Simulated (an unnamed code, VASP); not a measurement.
## Two plane-wave programs on BaF2

```
CELL_PARAMETERS angstrom
0.00000 3.11287 3.11287
3.11287 0.00000 3.11287
3.11287 3.11287 0.00000
ATOMIC_POSITIONS crystal
Ba 0.00000 0.00000 0.00000
F 0.25000 0.25000 0.25000
F 0.75000 0.75000 0.75000
```

Alike in both runs: task single point; functional PBE; dispersion D4; k mesh 4 × 4 × 4; occupations gaussian, width 0.1 eV; collinear spin.

|  | VASP | unnamed code |
| --- | --- | --- |
| version | VASP 6.6.1 | unnamed code |
| potentials or method | VASP PAW PBE potentials, release 64 (Ba_sv, F_h) | scalar-relativistic, plane waves, PAW |
| plane-wave cutoff (eV) | 1350 | 510 |
| valence electrons in the cell | 24 | 24 |

```csv
,VASP,unnamed code,unnamed code less VASP
gap on the k mesh at the Fermi level (eV),6.72,6.77,+0.057
least direct gap on the mesh (eV),6.79,6.86,+0.076
pressure (GPa),0.5,-0.4,-0.89
net moment per atom (μB),0.00,0.00,0.000
```

The unnamed code's warnings: seeded moment not kept.

The k mesh is coarse, so the values compare programs but aren't converged. Spin-orbit coupling is off throughout.

How long it took:

- unnamed code: 12 s of wall time on 1 thread (processor not recorded), started by `dft run input.yaml --threads 1 --pin off --max-ram 1331MiB --backend cpu --events-out ev --progress --plain --runs-dir out`.

Each time is that of a single run on a host shared with other jobs, which can slow it. A run may also have computed things that aren't shown. The unnamed code was a development build.
